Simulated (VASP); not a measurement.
# Zn (P6_3/mmc) in VASP: a series of runs

The runs below take Zn through elastic constants, with PBEsol.

Program: VASP 6.6.1. These are calculated values, not measurements. Logs are shortened: lines on timing, memory, paths and dates and some standing lists are left out, and cuts for length are marked.

**1. The cell of the first run**

The structure is hexagonal, space group P6_3/mmc (No. 194). Conventional cell: a = 2.579 Å, b = 2.579 Å, c = 4.456 Å, α = 90.00°, β = 90.00°, γ = 120.00°. Within 3.4 Å of Zn (site symmetry -6m2) lie 12 Zn at 2.58 to 2.68 Å.

**2. Elastic constants, PBEsol**

Contents of INCAR:

```
SYSTEM = Zn
PREC     = Accurate       ! precision mode
ENCUT    = 600            ! plane-wave cutoff, eV
EDIFF    = 1E-8           ! SCF threshold, eV
ISMEAR   = -1             ! smearing method
SIGMA    = 0.1            ! smearing width, eV
LREAL    = .FALSE.        ! projectors in reciprocal space
LASPH    = .TRUE.         ! aspherical terms in the spheres
NELM     = 80             ! most SCF steps
ALGO     = Normal         ! electronic algorithm
ISIF     = 3              ! what is computed and relaxed
LWAVE    = .FALSE.        ! write WAVECAR
LCHARG   = .TRUE.         ! write CHGCAR
GGA      = PS             ! functional
IBRION   = 6              ! ionic algorithm
NFREE    = 2            
POTIM    = 0.015          ! step
NSW      = 1              ! ionic steps
KPAR     = 4
```

Contents of KPOINTS:

```
regular mesh
0
G
  20 20 10
  0 0 0
```

Contents of POSCAR:

```
Zn
1.0
    2.5788932796      0.0000000000      0.0000000000
   -1.2894466398      2.2333870938      0.0000000000
    0.0000000000      0.0000000000      4.4559119776
Zn
2
Direct
    0.3333333333      0.6666666667      0.2500000000
    0.6666666667      0.3333333333      0.7500000000
```

Potentials or basis: VASP PAW PBE potentials, release 64 (Zn).

The run is started by

```sh
> cat potpaw_PBE.64/Zn/POTCAR > POTCAR
> mpirun -np 4 vasp_std > vasp.out
```

OUTCAR:

```text
SYSTEM = Zn
   PREC = Accurate
   ENCUT = 600
   EDIFF = 1E-8
   ISMEAR = -1
   LREAL = .FALSE.
   LASPH = .TRUE.
   NELM = 80
   ISIF = 3
   GGA = PS
   IBRION = 6
   NFREE = 2
   POTIM = 0.015
   NSW = 1

 ion  position               nearest neighbor table
   1  0.333  0.667  0.250-   2 2.68   2 2.68   2 2.68   2 2.68   2 2.68   2 2.68
   2  0.667  0.333  0.750-   1 2.68   1 2.68   1 2.68   1 2.68   1 2.68   1 2.68

  LATTYP: Found a hexagonal cell.
 ALAT       =     2.5788932796
 C/A-ratio  =     1.7278388419

  Lattice vectors:

 A1 = (   2.5788932796,   0.0000000000,   0.0000000000)
 A2 = (  -1.2894466398,   2.2333870938,   0.0000000000)
 A3 = (   0.0000000000,   0.0000000000,   4.4559119776)

Analysis of symmetry for initial positions (statically):
=====================================================================
 Subroutine PRICEL returns:
 Original cell was already a primitive cell.

 Routine SETGRP: Setting up the symmetry group for a
 hexagonal supercell.

 Subroutine GETGRP returns: Found 24 space group operations
 (whereof 12 operations were pure point group operations)
 out of a pool of 24 trial point group operations.

The static configuration has the point symmetry D_3d.
 The point group associated with its full space group is D_6h.

Analysis of symmetry for dynamics (positions and initial velocities):
=====================================================================
 Subroutine PRICEL returns:
 Original cell was already a primitive cell.

 Routine SETGRP: Setting up the symmetry group for a
 hexagonal supercell.

 Subroutine GETGRP returns: Found 24 space group operations
 (whereof 12 operations were pure point group operations)
 out of a pool of 24 trial point group operations.

The dynamic configuration has the point symmetry D_3d.
 The point group associated with its full space group is D_6h.

 Subroutine INISYM returns: Found 24 space group operations
 (whereof 12 operations are pure point group operations),
 and found     1 'primitive' translations

----------------------------------------------------------------------------------------

                                     Primitive cell

  volume of cell :      25.6646

  direct lattice vectors                    reciprocal lattice vectors
     2.578893280  0.000000000  0.000000000     0.387763235  0.223875208  0.000000000
    -1.289446640  2.233387094  0.000000000     0.000000000  0.447750416  0.000000000
     0.000000000  0.000000000  4.455911978     0.000000000  0.000000000  0.224420950

  length of vectors
     2.578893280  2.578893280  4.455911978     0.447750416  0.447750416  0.224420950

  position of ions in fractional coordinates (direct lattice)
     0.333333333  0.666666667  0.250000000
     0.666666667  0.333333333  0.750000000

  ion indices of the primitive-cell ions
   primitive index   ion index
                 1           1
                 2           2

----------------------------------------------------------------------------------------

 KPOINTS: regular mesh

Automatic generation of k-mesh.
 Grid dimensions read from file:
 generate k-points for:   20   20   10

 Generating k-lattice:
[... 109 lines left out ...]
  free energy    TOTEN  =        -3.09884709 eV

  energy without entropy =       -3.08907495  energy(sigma->0) =       -3.09396102

------------------------ aborting loop because EDIFF is reached ----------------------------------------

  FORCE on cell =-STRESS in cart. coord.  units (eV):
  Direction    XX          YY          ZZ          XY          YZ          ZX
  --------------------------------------------------------------------------------------
  -------------------------------------------------------------------------------------
  Total        1.7048423      1.7048423      1.6756442      0.0000000      0.0000000      0.0000000
  in kB      106.4292030    106.4292030    104.6064385      0.0000000      0.0000000      0.0000000
  external PRESSURE =     105.8216149 kB  Pullay stress =       0.0000000 kB
[... 89 lines left out ...]
  FREE ENERGIE OF THE ION-ELECTRON SYSTEM (eV)
  ---------------------------------------------------
  free  energy   TOTEN  =        -3.0679097405 eV

  energy  without entropy=       -3.0581538882  energy(sigma->0) =       -3.06303181

[... ionic steps 4 to 14 ...]

--------------------------------------- Ionic step       15  -------------------------------------------

 number of electron      24.0000009 magnetization

------------------------ aborting loop because EDIFF is reached ----------------------------------------
[... 67 lines left out ...]
--------------------------------------- Ionic step       17  -------------------------------------------

 number of electron      24.0000006 magnetization

 Free energy of the ion-electron system (eV)
  ---------------------------------------------------
  ext. energy  EPLUGINS =         0.00000000
  ---------------------------------------------------
  free energy    TOTEN  =        -3.09819420 eV

  energy without entropy =       -3.08842167  energy(sigma->0) =       -3.09330794

 E-fermi :   4.3896     XC(G=0): -12.6351

 val. band max:        4.3769407434   @ k =   0.3000   0.0500   0.0000
 cond. band min:       4.4404148000   @ k =  -0.1000   0.2500   0.1000
 fundamental gap:      0.0634740566
 Fermi energy:         4.3896433418

 k-point     1 :       0.0000    0.0000    0.0000
  band No.  band energies     occupation
      1      -7.6050      2.00000
      2      -5.0588      2.00000
      3      -4.0494      2.00000
      4      -3.8731      2.00000
      5      -3.8731      2.00000
      6      -3.7753      2.00000
[... 433 lines left out ...]
      3      -4.3000      2.00000
      4      -4.0349      2.00000
      5      -3.8820      2.00000
      6      -3.8182      2.00000
[... 8 lines left out ...]
     15      13.2525      0.00000
     16      16.5022      0.00000

 [... further k-points ...]

------------------------ aborting loop because EDIFF is reached ----------------------------------------

  FORCE on cell =-STRESS in cart. coord.  units (eV):
  Direction    XX          YY          ZZ          XY          YZ          ZX
  --------------------------------------------------------------------------------------
  -------------------------------------------------------------------------------------
  Total        1.7057045      1.7057045      1.6779585      0.0000000      0.0000000      0.0000000
  in kB      106.4830330    106.4830330    104.7509125      0.0000000      0.0000000      0.0000000
  external PRESSURE =     105.9056595 kB  Pullay stress =       0.0000000 kB
[... 17 lines left out ...]
  FREE ENERGIE OF THE ION-ELECTRON SYSTEM (eV)
  ---------------------------------------------------
  free  energy   TOTEN  =        -3.0981942014 eV

  energy  without entropy=       -3.0884216737  energy(sigma->0) =       -3.09330794

 INTERNAL STRAIN TENSORS FROM STRAINED CELLS
 ============================================

 INTERNAL STRAIN TENSOR FOR ION    1 for displacements in x,y,z  (eV/Angst):
          X           Y           Z          XY          YZ          ZX
  --------------------------------------------------------------------------------
  x     0.00000     0.00000     0.00000    -0.00456     0.00000     0.00000
  y    -0.01443    -0.01353    -0.00000     0.00010     0.00004    -0.00014
  z     0.00000    -0.00000     0.00000     0.00000     0.00343     0.00000

 INTERNAL STRAIN TENSORS FROM DISPLACED ATOMS
 ============================================

 INTERNAL STRAIN TENSOR FOR ION    1 for displacements in x,y,z  (eV/Angst):
          X           Y           Z          XY          YZ          ZX
  --------------------------------------------------------------------------------
  x     0.00000     0.00000     0.00000    -0.02114     0.00000     0.00000
  y    -0.02114     0.02114    -0.00000     0.00000     0.00000     0.00000
  z    -0.00000    -0.00000    -0.00000     0.00000     0.00000     0.00000

 INTERNAL STRAIN TENSOR FOR ION    2 for displacements in x,y,z  (eV/Angst):
          X           Y           Z          XY          YZ          ZX
  --------------------------------------------------------------------------------
  x     0.00000     0.00000     0.00000     0.02114     0.00000     0.00000
  y     0.02114    -0.02114     0.00000     0.00000     0.00000     0.00000
  z     0.00000     0.00000     0.00000     0.00000     0.00000     0.00000

 Eigenvectors and eigenvalues of the dynamical matrix
 ----------------------------------------------------

   1 f  =    6.574747 THz    41.310351 2PiTHz  219.309939 cm-1    27.190955 meV
             X         Y         Z           dx          dy          dz
     -0.000000  1.488925  1.113978     0.000000    0.000000   -0.707107
      1.289447  0.744462  3.341934    -0.000000    0.000000    0.707107
[... 16 lines left out ...]
   5 f  =    0.000000 THz     0.000000 2PiTHz    0.000000 cm-1     0.000000 meV
             X         Y         Z           dx          dy          dz
     -0.000000  1.488925  1.113978    -0.000000    0.000000    0.707107
      1.289447  0.744462  3.341934     0.000000    0.000000    0.707107

   6 f/i=    0.000000 THz     0.000000 2PiTHz    0.000000 cm-1     0.000000 meV
             X         Y         Z           dx          dy          dz
     -0.000000  1.488925  1.113978     0.000000    0.707107    0.000000
      1.289447  0.744462  3.341934     0.000000    0.707107    0.000000

--------------------------------------------------------------------------------------------------------

 ELASTIC MODULI CONTR FROM IONIC RELAXATION (kBar)
 Direction    XX          YY          ZZ          XY          YZ          ZX
 --------------------------------------------------------------------------------
 XX          -0.0223      0.0223     -0.0000     -0.0000      0.0000      0.0000
 YY           0.0223     -0.0223      0.0000      0.0000      0.0000      0.0000
 ZZ          -0.0000      0.0000     -0.0000     -0.0000      0.0000      0.0000
 XY          -0.0000      0.0000     -0.0000     -0.0223      0.0000      0.0000
 YZ           0.0000      0.0000      0.0000      0.0000      0.0000      0.0000
 ZX           0.0000      0.0000      0.0000      0.0000      0.0000      0.0000
 --------------------------------------------------------------------------------

 TOTAL ELASTIC MODULI (kBar)
 Direction    XX          YY          ZZ          XY          YZ          ZX
 --------------------------------------------------------------------------------
 XX        2692.7069    680.3325    866.4316     -0.0000     -0.0000      0.0000
 YY         680.3325   2692.7069    866.4316      0.0000     -0.0000      0.0000
 ZZ         866.4316    866.4316   1808.3427      0.0000      0.0000      0.0000
 XY          -0.0000      0.0000      0.0000   1006.1872     -0.0000      0.0000
 YZ           0.0000     -0.0000      0.0000      0.0000    617.6602      0.0000
 ZX           0.0000      0.0000      0.0000      0.0000      0.0000    617.6602
 --------------------------------------------------------------------------------
```

Wall time 30 min (4 MPI ranks of Oxide Virtual Turin-like, shared host); peak memory 0.89 GiB.

Results:

* Voigt bulk modulus: 144 GPa
* Highest phonon frequency at Γ: 219 cm⁻¹

Phonon frequencies in cm⁻¹ (negative: imaginary):
```
              q point        frequencies
(0.000, 0.000, 0.000)  0 0 0 102 102 219
```

Elastic tensor in Voigt notation (GPa, in the Cartesian axes of the cell as first typed):
```
280  79  97   0   0   0
 79 280  97   0   0   0
 97  97 191   0   0   0
  0   0   0  62   0   0
  0   0   0   0  62   0
  0   0   0   0   0 101
```

Clamped-ion elastic tensor (GPa):
```
280  79  97   0   0   0
 79 280  97   0   0   0
 97  97 191   0   0   0
  0   0   0  62   0   0
  0   0   0   0  62   0
  0   0   0   0   0 101
```

On the elastic constants: the cell is under a pressure of 10.6 GPa, the mean of the first three numbers on OUTCAR's first "in kB" line. VASP's IBRION = 6 tables leave the pressure out of the nine constants of the upper-left block (C11, C12, …, C33). This is a convention, and it matters only for a stressed cell: the moduli and the test of stability need the slopes of stress against strain, which include it. So 10.6 GPa was added to those nine, and the others, such as C44, are unchanged. That makes C11 280 GPa in place of 269, and the Voigt bulk modulus 144 GPa in place of 134. The table in the OUTCAR excerpt is as VASP printed it.

Caveat: the cell is under stress, which shifts elastic constants; the PAW data sets were made with another functional, which shifts forces and pressure a little.

[end of part 1 of 2]
